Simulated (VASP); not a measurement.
The system is Si4Cl.

```
Si Cl
1.0
     4.43366    0.00000    0.00000
     0.00000    4.43366    0.00000
     0.00000    0.00000    4.43366
Si Cl
4 1
Direct
  0.50000 0.00000 0.00000
  0.00000 0.50000 0.00000
  0.00000 0.00000 0.50000
  0.50000 0.50000 0.50000
  0.00000 0.00000 0.00000
```

The cell was generated, and may not be a known phase.

* Program: VASP 6.6.1
* Task: relaxation of cell and atoms
* Functional: PBE
* Potentials or basis: VASP PAW PBE potentials, release 64 (Si, Cl)
* Cutoff: 500 eV
* k mesh: 4 × 4 × 4
* Occupations: gaussian, width 0.2 eV
* Spin: no spin polarisation

At the start: pressure 10.4 GPa; volume 17.43 Å³/atom.

**Question.** Where does the relaxation end?

**Answer.** Over 3 steps the energy falls by 99.5 meV/atom and the volume is 20.90 Å³/atom (+19.9 %); space group Pm-3m (No. 221, to 0.1 Å) before and after.

Step by step:
```tsv
step	energy change (eV)	largest force (eV/Å)	pressure (GPa)	volume (Å³)
1	0.0000	0.0000	10.43	87.15
2	-0.4915	0.0000	0.91	102.27
3	-0.4977	0.0000	-0.01	104.51
```

Final structure:
```
Si Cl
1.0
     4.71034    0.00000    0.00000
     0.00000    4.71034    0.00000
     0.00000    0.00000    4.71034
Si Cl
4 1
Cartesian
  2.3552 0.0000 0.0000
  0.0000 2.3552 0.0000
  0.0000 0.0000 2.3552
  2.3552 2.3552 2.3552
  0.0000 0.0000 0.0000
```

Caveat: the volume moved by over 15 % at a fixed basis, so the end points are rough; an odd number of electrons without spin polarisation forces a metal; a magnetic or distorted state may lie lower.

Time and hardware: the PBE cell relaxation behind this (5 atoms in its input) took 25 s on one MPI rank of Intel Xeon (Emerald Rapids). The command was `mpirun -np 1 vasp_std > vasp.out`. The host was shared with other jobs, which can slow a run.
